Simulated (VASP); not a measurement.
TaSiF, 6 atoms in the cell. The structure is hexagonal, space group P-6m2 (No. 187). The conventional cell has a = 4.301 Å, b = 4.301 Å, c = 2.644 Å, α = 90.00°, β = 90.00°, γ = 120.00°. Ta (site symmetry -6m2) has 2 Ta at 2.64 Å and 6 Si at 2.81 Å and 6 F at 2.81 Å within 3.5 Å. Within 3.3 Å of Si (site symmetry -6m2) lie 3 F at 2.48 Å and 2 Si at 2.64 Å and 6 Ta at 2.81 Å. Within 3.3 Å of F (site symmetry -6m2) lie 3 Si at 2.48 Å and 2 F at 2.64 Å and 6 Ta at 2.81 Å. 

* Program: VASP 6.6.1
* Task: single point
* Functional: PBE
* Potentials or basis: VASP PAW PBE potentials, release 64 (Ta_pv, Si, F)
* Cutoff: 600 eV
* k mesh: 8 × 6 × 4
* Occupations: gaussian, width 0.2 eV
* Spin: no spin polarisation
* Dipole correction: no
* Further INCAR settings: ALGO = Normal; EDIFF = 1e-06; NBANDS = 31

Potentials or basis: VASP PAW PBE potentials, release 64 (Ta_pv, Si, F).

Launch:

```sh
$ cat potpaw_PBE.64/Ta_pv/POTCAR potpaw_PBE.64/Si/POTCAR potpaw_PBE.64/F/POTCAR > POTCAR
$ mpirun -np 1 vasp_std > vasp.out
```

Hardware: 1 thread of Intel(R) Xeon(R) Processor (Emerald Rapids), on a shared host.

**Question.** Estimate the wall time of this run.

**Answer.** It took 2.7 min on 1 thread of Intel(R) Xeon(R) Processor (Emerald Rapids), with other jobs on the host, peak memory 0.33 GiB. Counts: scf iterations 14, k points 60.
